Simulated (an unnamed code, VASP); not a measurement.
## Co in VASP and in the unnamed code

INCAR

```
PREC = Accurate
ENCUT = 520
EDIFF = 1E-6
ISMEAR = -1
SIGMA = 0.03
LREAL = F
LASPH = T
NELM = 150
ALGO = Normal
ISIF = 2
LWAVE = F
LCHARG = T
ISPIN = 2
MAGMOM = 1.558 1.558
LORBIT = 11
LMAXMIX = 4
GGA = CA
LELF = T
LVHAR = T
NBANDS = 20
```

The input KPOINTS:

```
Automatic mesh
0
Gamma
  15 15 8
```

File POSCAR:

```
Co
1.0
    2.4273810165      0.0000000000      0.0000000000
   -1.2136905082      2.1021736250      0.0000000000
    0.0000000000      0.0000000000      3.9230481332
Co
2
Direct
    0.3333333333      0.6666666667      0.2500000000
    0.6666666667      0.3333333333      0.7500000000
```

Input for the unnamed code:

```yaml
crystal:
  lattice:
    - [2.4273810165, 0.0, 0.0]
    - [-1.2136905082, 2.102173625, 0.0]
    - [0.0, 0.0, 3.9230481332]
  atoms:
    - { symbol: Co, position: [0.3333333333, 0.6666666667, 0.25], spin: 1.558 }
    - { symbol: Co, position: [0.6666666667, 0.3333333333, 0.75], spin: 1.558 }
hamiltonian:
  xc: lda
  pseudopotentials:
    kind: paw
    paw:
      Co: "pseudopotentials/Co.paw"
basis:
  ecutwfc: 420
  fft_grid_basis: typed
kpoints:
  mp_grid: { grid: [15, 15, 8], shift: [0, 0, 0] }
magnetization:
  spin_polarized: true
scf:
  occupations: { method: fermi_dirac, width: 0.03 }
  lower_state_search: "off"
output:
  stress: true
```

Alike in both runs: task single point; functional LDA; k mesh 15 × 15 × 8; occupations fermi-dirac, width 0.03 eV; collinear spin.

|  | VASP | unnamed code |
| --- | --- | --- |
| version | VASP 6.6.1 | unnamed code |
| potentials or method | VASP PAW LDA potentials, release 64 (Co), cutoff 520 eV | plane waves (420 eV) with PAW, scalar-relativistic |
| valence electrons in the cell | 18 | 34 |

The unnamed code gave:

```
pressure (GPa)                                                : 0.2
traceless stress, the component that is largest in VASP (GPa) : -0.67
net moment per atom (μB)                                      : 1.53
size of the moment on the site where the two differ most (μB) : 1.57
```

**Question.** Which values does VASP return?

**Answer.** Pressure (GPa): -1.0; traceless stress, the component that is largest in VASP (GPa): -0.67; net moment per atom (μB): 1.50; size of the moment on the site where the two differ most (μB): 1.49.

LDA's correlation is that of Perdew and Zunger in VASP and of Perdew and Wang (1992) in the unnamed code. Site moments also hang on the region over which each program counts them. VASP's potentials hold 18 valence electrons a cell and the unnamed code's 34, so a difference there can come from the potentials and not from the codes.

Time and hardware:

- unnamed code: 5.5 s of wall time on 2 threads of an Arm Neoverse V1, started by `dft run input.yaml --threads 2 --pin off --max-ram 5120MiB --backend cpu --events-out ev --progress --plain --runs-dir out`.

Each time is that of a single run on a host shared with other jobs, which can slow it. A run may also have computed things that aren't shown. The unnamed code was a development build. These times show the scale of the cost.
